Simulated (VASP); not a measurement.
Here is a VASP 6.6.1 calculation.

Contents of INCAR:

```
SYSTEM = NaCl
PREC = Accurate
ENCUT = 500
EDIFF = 1E-6
ISMEAR = 0
SIGMA = 0.02
LREAL = .False.
LASPH = .True.
NELM = 120
ALGO = Normal
ISIF = 2
LWAVE = .False.
LCHARG = .False.
GGA = PE
NBANDS = 14
GGA_COMPAT = .False.
```

Contents of KPOINTS:

```
Automatic mesh
0
Gamma
  10 10 10
  0 0 0
```

POSCAR

```
NaCl
1.0
    0.0000000000      2.6784731033      2.6784731033
    2.6784731033      0.0000000000      2.6784731033
    2.6784731033      2.6784731033      0.0000000000
Na Cl
1 1
Direct
    0.0000000000      0.0000000000      0.0000000000
    0.5000000000      0.5000000000      0.5000000000
```

Potentials or basis: VASP PAW PBE potentials, release 64 (Na_pv, Cl).

The run is started by

```sh
$ cat potpaw_PBE.64/Na_pv/POTCAR potpaw_PBE.64/Cl/POTCAR > POTCAR
$ mpirun -np 1 vasp_std > vasp.out
```

Estimate the band gap on the k mesh.

5.77 eV.

What does it give for the pressure?

6.6 GPa.

Caveat: the cell stands under pressure. PBE gaps usually lie below the measured ones, often by a third to a half.

Run time: the PBE single point behind this (2 atoms in its input) took 16 s of wall time on one MPI rank of Intel Xeon 8481C. The host was shared with other jobs.
